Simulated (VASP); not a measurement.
# CmI2 (P-3m1) in VASP: single point with PBEsol

Aim: the single point of CmI2 with PBEsol.

Everything below comes from runs of VASP 6.6.1. Logs are shortened: lines on timing, memory, paths and dates and some standing lists are left out, and cuts for length are marked.

### Step 1. The cell of the first run

Symmetry: P-3m1, No. 164, trigonal system. Conventional cell: a = 4.144 Å, b = 4.144 Å, c = 9.606 Å, α = 90.00°, β = 90.00°, γ = 120.00°. Within 4.2 Å of Cm (site symmetry -3m) lie 6 I at 3.09 Å and 6 Cm at 4.14 Å. I (site symmetry 3m) has 3 Cm at 3.09 Å and 6 I at 4.14 Å within 4.2 Å.

### Step 2. Single point, PBEsol, collinear spin

The input, INCAR:

```
ALGO     = Normal         # electronic algorithm
EDIFF    = 1E-7           # SCF threshold, eV
ENCUT    = 520            # plane-wave cutoff, eV
GGA      = PS             # functional
ISIF     = 2              # what is computed and relaxed
ISMEAR   = 0              # smearing method
ISPIN    = 2              # spin polarisation
LASPH    = True           # aspherical terms in the spheres
LCHARG   = False          # write CHGCAR
LMAXMIX  = 6              # l up to which the mixer works
LORBIT   = 11             # projections on sites
LREAL    = False          # projectors in reciprocal space
LWAVE    = False          # write WAVECAR
MAGMOM   = 7.22 0 0       # initial moments
NBANDS   = 27             # bands
NELM     = 150            # most SCF steps
PREC     = Accurate       # precision mode
SIGMA    = 0.05           # smearing width, eV
```

The input, KPOINTS:

```
k-points
0
Gamma
  8 8 4
```

The input, POSCAR:

```
CmI2
1.0
    4.1435062209      0.0000000000      0.0000000000
   -2.0717531105      3.5883816481      0.0000000000
    0.0000000000      0.0000000000      9.6057159319
Cm I
1 2
Direct
    0.0000000000      0.0000000000      0.0000000000
    0.3333333333      0.6666666667      0.2043314917
    0.6666666667      0.3333333333      0.7956685083
```

Potentials or basis: VASP PAW PBE potentials, release 64 (Cm, I).

Run with:

```sh
> cat potpaw_PBE.64/Cm/POTCAR potpaw_PBE.64/I/POTCAR > POTCAR
> mpirun -np 1 vasp_std > vasp.out
```

OUTCAR:

```text
EDIFF = 1E-7
   ENCUT = 520
   GGA = PS
   ISIF = 2
   ISMEAR = 0
   ISPIN = 2
   LASPH = True
   LORBIT = 11
   LREAL = False
   NELM = 150
   PREC = Accurate

 ion  position               nearest neighbor table
   1  0.000  0.000  0.000-   2 3.09   3 3.09   3 3.09   2 3.09   3 3.09   2 3.09
   2  0.333  0.667  0.204-   1 3.09   1 3.09   1 3.09
   3  0.667  0.333  0.796-   1 3.09   1 3.09   1 3.09

  LATTYP: Found a hexagonal cell.
 ALAT       =     4.1435062209
 C/A-ratio  =     2.3182578763

  Lattice vectors:

 A1 = (   4.1435062209,   0.0000000000,   0.0000000000)
 A2 = (  -2.0717531105,   3.5883816481,   0.0000000000)
 A3 = (   0.0000000000,   0.0000000000,   9.6057159319)

Analysis of symmetry for initial positions (statically):
=====================================================================
 Subroutine PRICEL returns:
 Original cell was already a primitive cell.

 Routine SETGRP: Setting up the symmetry group for a
 hexagonal supercell.

 Subroutine GETGRP returns: Found 12 space group operations
 (whereof 12 operations were pure point group operations)
 out of a pool of 24 trial point group operations.

The static configuration has the point symmetry D_3d.

Analysis of symmetry for dynamics (positions and initial velocities):
=====================================================================
 Subroutine PRICEL returns:
 Original cell was already a primitive cell.

 Routine SETGRP: Setting up the symmetry group for a
 hexagonal supercell.

 Subroutine GETGRP returns: Found 12 space group operations
 (whereof 12 operations were pure point group operations)
 out of a pool of 24 trial point group operations.

The dynamic configuration has the point symmetry D_3d.

Analysis of structural, dynamic, and magnetic symmetry:
=====================================================================
 Subroutine PRICEL returns:
 Original cell was already a primitive cell.

 Routine SETGRP: Setting up the symmetry group for a
 hexagonal supercell.

 Subroutine GETGRP returns: Found 12 space group operations
 (whereof 12 operations were pure point group operations)
 out of a pool of 24 trial point group operations.

The overall configuration has the point symmetry D_3d.

 Subroutine INISYM returns: Found 12 space group operations
 (whereof 12 operations are pure point group operations),
 and found     1 'primitive' translations

----------------------------------------------------------------------------------------

                                     Primitive cell

  volume of cell :     142.8224

  direct lattice vectors                    reciprocal lattice vectors
     4.143506221  0.000000000  0.000000000     0.241341498  0.139338579  0.000000000
    -2.071753110  3.588381648  0.000000000     0.000000000  0.278677158  0.000000000
     0.000000000  0.000000000  9.605715932     0.000000000  0.000000000  0.104104682

  length of vectors
     4.143506221  4.143506221  9.605715932     0.278677158  0.278677158  0.104104682

  position of ions in fractional coordinates (direct lattice)
     0.000000000  0.000000000  0.000000000
     0.333333333  0.666666667  0.204331492
     0.666666667  0.333333333  0.795668508

  ion indices of the primitive-cell ions
   primitive index   ion index
                 1           1
                 2           2
                 3           3

----------------------------------------------------------------------------------------

 KPOINTS: k-points

Automatic generation of k-mesh.
 Grid dimensions read from file:
 generate k-points for:    8    8    4

 Generating k-lattice:

  Cartesian coordinates                     Fractional coordinates (reciprocal lattice)
     0.030167687  0.017417322  0.000000000     0.125000000 -0.000000000  0.000000000
     0.000000000  0.034834645  0.000000000     0.000000000  0.125000000  0.000000000
     0.000000000  0.000000000  0.026026170     0.000000000  0.000000000  0.250000000

  Length of vectors
     0.034834645  0.034834645  0.026026170

  Shift w.r.t. Gamma in fractional coordinates (k-lattice)
     0.000000000  0.000000000  0.000000000

 Subroutine IBZKPT returns following result:
 ===========================================

 Found     35 irreducible k-points:

 Following reciprocal coordinates:
            Coordinates               Weight
  0.000000  0.000000  0.000000      1.000000
  0.125000  0.000000  0.000000      6.000000
  0.250000  0.000000  0.000000      6.000000
  0.375000  0.000000  0.000000      6.000000
  0.500000  0.000000  0.000000      3.000000
  0.125000  0.125000  0.000000      6.000000
[... 16 lines left out ...]
 -0.125000  0.500000  0.250000     12.000000
  0.250000  0.250000  0.250000     12.000000
 [... further k-points ...]
   k-points           NKPTS =     35   k-points in BZ     NKDIM =     35   number of bands    NBANDS=     27
   number of dos      NEDOS =    301   number of ions     NIONS =      3
   total plane-waves  NPLWV =  73728
   dimension x,y,z NGX =    32 NGY =   32 NGZ =   72
   dimension x,y,z NGXF=    64 NGYF=   64 NGZF=  144
   ions per type =               1   2
   NGX,Y,Z   is equivalent  to a cutoff of  12.84, 12.84, 12.46 a.u.
   NGXF,Y,Z  is equivalent  to a cutoff of  25.68, 25.68, 24.92 a.u.
 SYSTEM =  unknown system
   PREC   = accura    normal or accurate (medium, high low for compatibility)
   ISTART =      0    job   : 0-new  1-cont  2-samecut
   ICHARG =      2    charge: 1-file 2-atom 10-const
   ISPIN  =      2    spin polarized calculation?
   LNONCOLLINEAR =      F non collinear calculations
   LSORBIT =      F    spin-orbit coupling
   LASPH  =      T    aspherical Exc in radial PAW
   ENCUT  =  520.0 eV  38.22 Ry    6.18 a.u.   7.70  7.70 17.86*2*pi/ulx,y,z
   NELM   =    150;   NELMIN=  2; NELMDL= -5     # of ELM steps
   EDIFF  = 0.1E-06   stopping-criterion for ELM
   LREAL  =      F    real-space projection
   EDIFFG = 0.1E-05   stopping-criterion for IOM
   NSW    =      0    number of steps for IOM
   IBRION =     -1    ionic relax: 0-MD 1-quasi-New 2-CG
   NFREE  =      0    steps in history (QN), initial steepest desc. (CG)
   ISIF   =      2    stress and relaxation
   ISYM   =      2    0-nonsym 1-usesym 2-fastsym
   POTIM  = 0.5000    time-step for ionic-motion
   TEBEG  =    0.0;   TEEND  =   0.0 temperature during run
   PSTRESS=    0.0 pullay stress
   NELECT =      32.0000    total number of electrons
   NUPDOWN=      -1.0000    fix difference up-down
   EMIN   =  10.00;   EMAX   =-10.00  energy-range for DOS
[... 5 lines left out ...]
     AMIX     =   0.40;   BMIX     =  1.00
     AMIX_MAG =   1.60;   BMIX_MAG =  1.00
  volume/ion in A,a.u.               =      47.61       321.27
  Fermi-wavevector in a.u.,A,eV,Ry     =   0.994320  1.878992 13.451694  0.988672
  Thomas-Fermi vector in A             =   2.126263
   LORBIT       =     11    0 simple, 1 ext, 2 COOP (PROOUT), +10 PAW based schemes
   GGA     = PS    functional components
   LHFCALC =     F    Hartree Fock is set to
   AEXX    =    0.0000 exact exchange contribution
   IVDW    =     0    specifies the selected vdW correction
   LEPSILON=     F    determine dielectric tensor
   LRPA    =     F    only Hartree local field effects (RPA)
 spin polarized calculation
 Gauss-broadening in eV      SIGMA  =   0.05
  energy-cutoff  :      520.00
  volume of cell :      142.82
 maximum number of plane-waves:      3894
 NGX is ok and might be reduce to    32
   NGX = 15   NGY = 15   NGZ = 35

 number of electron      31.9999999 magnetization       7.2238706

 Free energy of the ion-electron system (eV)
  ---------------------------------------------------
  ext. energy  EPLUGINS =         0.00000000
  ---------------------------------------------------
  free energy    TOTEN  =       -24.90378263 eV

  energy without entropy =      -24.89497044  energy(sigma->0) =      -24.89937653

 E-fermi :   4.4282     XC(G=0):  -7.4824

 val. band max:        4.4281499340   @ k =   0.2500   0.1250   0.5000
 cond. band min:       4.4305055042   @ k =   0.2500   0.0000   0.2500
 fundamental gap:      0.0023555702
 Fermi energy:         4.4282026062

 spin component 1

 k-point     1 :       0.0000    0.0000    0.0000
  band No.  band energies     occupation
      1     -48.2957      1.00000
      2     -18.3566      1.00000
      3     -18.1489      1.00000
      4     -18.1489      1.00000
      5     -10.2974      1.00000
      6      -9.7533      1.00000
[... 19 lines left out ...]
     26       7.4255      0.00000
     27       8.6863      0.00000

 k-point     2 :       0.1250    0.0000    0.0000
  band No.  band energies     occupation
      1     -48.2951      1.00000
      2     -18.3438      1.00000
      3     -18.1917      1.00000
      4     -18.1576      1.00000
      5     -10.1964      1.00000
      6      -9.7480      1.00000
[... 19 lines left out ...]
     26       8.3065      0.00000
     27       8.6508      0.00000

 k-point     3 :       0.2500    0.0000    0.0000
  band No.  band energies     occupation
      1     -48.2935      1.00000
      2     -18.3158      1.00000
      3     -18.2888      1.00000
      4     -18.1784      1.00000
      5      -9.9572      1.00000
      6      -9.7235      1.00000
[... 594 lines left out ...]
      1     -48.2913      1.00000
      2     -18.4070      1.00000
      3     -18.2664      1.00000
      4     -18.2310      1.00000
      5      -9.7454      1.00000
      6      -9.5379      1.00000
[... 19 lines left out ...]
     26       8.4400      0.00000
     27       9.6523      0.00000

 k-point    24 :       0.2500    0.2500    0.2500
  band No.  band energies     occupation
      1     -48.2913      1.00000
      2     -18.3745      1.00000
      3     -18.2750      1.00000
      4     -18.2564      1.00000
      5      -9.6678      1.00000
      6      -9.6169      1.00000
[... 19 lines left out ...]
     26       8.8491      0.00000
     27       9.4719      0.00000

 [... further k-points ...]

 spin component 2

 k-point     1 :       0.0000    0.0000    0.0000
  band No.  band energies     occupation
      1     -44.6849      1.00000
      2     -15.7877      1.00000
      3     -15.4730      1.00000
      4     -15.4730      1.00000
      5     -10.2490      1.00000
      6      -9.6250      1.00000
[... 19 lines left out ...]
     26       7.9092      0.00000
     27       8.8342      0.00000

 k-point     2 :       0.1250    0.0000    0.0000
  band No.  band energies     occupation
      1     -44.6840      1.00000
      2     -15.7642      1.00000
      3     -15.5371      1.00000
      4     -15.4844      1.00000
      5     -10.1385      1.00000
      6      -9.6334      1.00000
[... 19 lines left out ...]
     26       8.8176      0.00000
     27       8.8424      0.00000

 k-point     3 :       0.2500    0.0000    0.0000
  band No.  band energies     occupation
      1     -44.6819      1.00000
      2     -15.7166      1.00000
      3     -15.6734      1.00000
      4     -15.5118      1.00000
      5      -9.8876      1.00000
      6      -9.6374      1.00000
[... 594 lines left out ...]
      1     -44.6789      1.00000
      2     -15.8474      1.00000
      3     -15.6191      1.00000
      4     -15.5843      1.00000
      5      -9.7159      1.00000
      6      -9.4488      1.00000
[... 19 lines left out ...]
     26       9.3037      0.00000
     27      10.2165      0.00000

 k-point    24 :       0.2500    0.2500    0.2500
  band No.  band energies     occupation
      1     -44.6789      1.00000
      2     -15.7989      1.00000
      3     -15.6487      1.00000
      4     -15.6075      1.00000
      5      -9.6218      1.00000
      6      -9.5417      1.00000
[... 19 lines left out ...]
     26       9.4519      0.00000
     27      10.0032      0.00000

 [... further k-points ...]

------------------------ aborting loop because EDIFF is reached ----------------------------------------

  FORCE on cell =-STRESS in cart. coord.  units (eV):
  Direction    XX          YY          ZZ          XY          YZ          ZX
  --------------------------------------------------------------------------------------
  -------------------------------------------------------------------------------------
  Total       -0.3241560     -0.3241560     -0.0296033      0.0000000      0.0000000      0.0000000
  in kB       -3.6363722     -3.6363722     -0.3320889      0.0000000      0.0000000      0.0000000
  external PRESSURE =      -2.5349444 kB  Pullay stress =       0.0000000 kB

 VOLUME and BASIS-vectors are now :
 -----------------------------------------------------------------------------
  energy-cutoff  :      520.00
  volume of cell :      142.82
      direct lattice vectors                 reciprocal lattice vectors
     4.143506221  0.000000000  0.000000000     0.241341498  0.139338579  0.000000000
    -2.071753110  3.588381648  0.000000000     0.000000000  0.278677158  0.000000000
     0.000000000  0.000000000  9.605715932     0.000000000  0.000000000  0.104104682

 POSITION                                       TOTAL-FORCE (eV/Angst)
 -----------------------------------------------------------------------------------
      0.00000      0.00000      0.00000         0.000000      0.000000      0.000000
     -0.00000      2.39225      1.96275         0.000000      0.000000      0.011217
      2.07175      1.19613      7.64297        -0.000000      0.000000     -0.011217
 -----------------------------------------------------------------------------------
    total drift:                               -0.000000     -0.000000     -0.000000

  FREE ENERGIE OF THE ION-ELECTRON SYSTEM (eV)
  ---------------------------------------------------
  free  energy   TOTEN  =       -24.9037826268 eV

  energy  without entropy=      -24.8949704425  energy(sigma->0) =      -24.89937653

 total charge

# of ion       s       p       d       f       tot
--------------------------------------------------
    1        2.134   6.222   0.748   7.093  16.198
    2        1.503   2.791   0.030   0.000   4.324
    3        1.503   2.791   0.030   0.000   4.324
--------------------------------------------------
tot          5.140  11.803   0.808   7.093  24.845

 magnetization (x)

# of ion       s       p       d       f       tot
--------------------------------------------------
    1        0.020  -0.098   0.245   6.583   6.750
    2       -0.002  -0.023   0.009   0.000  -0.015
    3       -0.002  -0.023   0.009   0.000  -0.015
--------------------------------------------------
tot          0.017  -0.143   0.263   6.583   6.719
```

Wall time 9.4 min (1 thread of Intel Xeon Platinum 8488C (Sapphire Rapids), shared host); peak memory 0.46 GiB.

What came out:

| Property | Result |
| --- | --- |
| Free energy | -24.9038 eV |
| Pressure | -0.3 GPa |
| Largest force | 0.011 eV/Å |
| Net moment | 7.22 μB per cell |
| Site moments | Cm +6.75; I -0.01 μB |
| Valence electrons inside the program's atomic spheres | Cm 16.20; I 4.32 |

Forces on the atoms (eV/Å):
```
Cm   0.000  0.000  0.000
I    0.000  0.000  0.011
I    0.000  0.000 -0.011
```

Caveat: the magnetic or orbital state may not be the lowest; the PAW data sets were made with another functional, which shifts forces and pressure a little; spin-orbit coupling is left out, which moves the levels of the heavy elements.
